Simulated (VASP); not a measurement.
Here is a VASP 6.6.1 calculation.

The input INCAR:

```
ALGO     = Normal         # electronic algorithm
EDIFF    = 1E-6           # SCF threshold, eV
ENCUT    = 750            # plane-wave cutoff, eV
GGA      = PE             # functional
GGA_COMPAT= F            
ISIF     = 2              # what is computed and relaxed
ISMEAR   = 0              # smearing method
LASPH    = T              # aspherical terms in the spheres
LCHARG   = F              # write CHGCAR
LREAL    = F              # projectors in reciprocal space
LWAVE    = F              # write WAVECAR
NBANDS   = 18             # bands
NELM     = 120            # most SCF steps
PREC     = Accurate       # precision mode
SIGMA    = 0.2            # smearing width, eV
```

File KPOINTS:

```
k-points
0
Gamma
  3 5 5
```

Contents of POSCAR:

```
Li2AlO2
1.0
    5.3474105738      0.0000000000      0.0000000000
    0.0000000000      2.5704675397      2.5684649859
    0.0000000000     -2.5704675397      2.5684649859
Li Al O
2 1 2
Direct
    0.2900133474      0.9987960315      0.9987960315
    0.7099866526      0.9987960315      0.9987960315
    0.5000000000      0.4988228744      0.4988228744
    0.5000000000      0.4988453877     -0.0011638751
    0.5000000000     -0.0011638751      0.4988453877
```

Potentials or basis: VASP PAW PBE potentials, release 64 (Li_sv, Al, O).

The run is started by

```console
$ cat potpaw_PBE.64/Li_sv/POTCAR potpaw_PBE.64/Al/POTCAR potpaw_PBE.64/O/POTCAR > POTCAR
$ mpirun -np 1 vasp_std > vasp.out
```

What does it give for the largest force?

0.010 eV/Å.

Estimate the pressure.

-0.1 GPa.

Forces on the atoms (eV/Å):
```
Li   0.010  0.000  0.000
Li  -0.010  0.000  0.000
Al   0.000  0.000  0.001
O    0.000  0.000 -0.001
O    0.000  0.000 -0.001
```

Caveat: the k points lie up to 0.39 Å⁻¹ apart, too coarse for converged energies and pressures of a metal.

Run time: the PBE single point behind this (5 atoms in its input) needed 17 s of wall time on one MPI rank of Intel Xeon 8481C. The host was shared with other jobs.
